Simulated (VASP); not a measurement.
Set up this calculation in VASP 6.6.1, as the native input.

```yaml
Task: relaxation of cell and atoms
Functional: LDA
Potentials_or_basis: VASP PAW LDA potentials, release 64 (Sc_sv, Ag)
Cutoff: 500 eV
k_mesh: 5 × 5 × 5
Occupations: methfessel-paxton, width 0.05 eV
Spin: no spin polarisation
Dipole_correction: no
Further_INCAR_settings: ALGO = Normal; EDIFF = 1e-07; IBRION = 2; EDIFFG = -0.03; NSW = 80; ISIF = 3
```

The structure of ScAg3 lies in POSCAR:

```
ScAg3
1.0
    4.1027250049      0.0000000000      0.0000000000
    0.0000000000      4.1027250049      0.0000000000
    0.0000000000      0.0000000000      4.1027250049
Sc Ag
1 3
Direct
    0.0000000000      0.0000000000      0.0000000000
    0.0000000000      0.5000000000      0.5000000000
    0.5000000000      0.0000000000      0.5000000000
    0.5000000000      0.5000000000      0.0000000000
```

One way to write it, as run:

INCAR

```
PREC = Accurate ; ENCUT = 500
EDIFF = 1E-7 ; ISMEAR = 1
SIGMA = 0.05 ; LREAL = False
LASPH = True ; NELM = 120
ALGO = Normal ; ISIF = 3
LWAVE = False ; LCHARG = False
IBRION = 2 ; NSW = 80
EDIFFG = -0.03 ; GGA_COMPAT = False
NELMIN = 4
```

KPOINTS

```
Automatic mesh
0
Gamma
  5 5 5
```

Potentials or basis: VASP PAW LDA potentials, release 64 (Sc_sv, Ag).

Launch:

```sh
$ cat potpaw_LDA.64/Sc_sv/POTCAR potpaw_LDA.64/Ag/POTCAR > POTCAR
$ mpirun -np 1 vasp_std > vasp.out
```

It gave:

```json
{"Relaxed volume": "17.34 Å³/atom", "Relaxed cell": "a = 4.109 Å, b = 4.109 Å, c = 4.109 Å, α = 90.00°, β = 90.00°, γ = 90.00°", "Space group after relaxing (to 0.1 Å)": "Pm-3m (No. 221)", "Energy gained by relaxing": "0.0 meV/atom", "Ionic steps": "2", "Pressure after relaxing": "-0.2 GPa", "Band gap on the k mesh": "zero (bands 22 and 23 overlap by 1.40 eV)"}
```

Run time: 28 s on 1 thread of Intel Xeon 8481C, with other jobs on the host, peak memory 0.16 GiB.
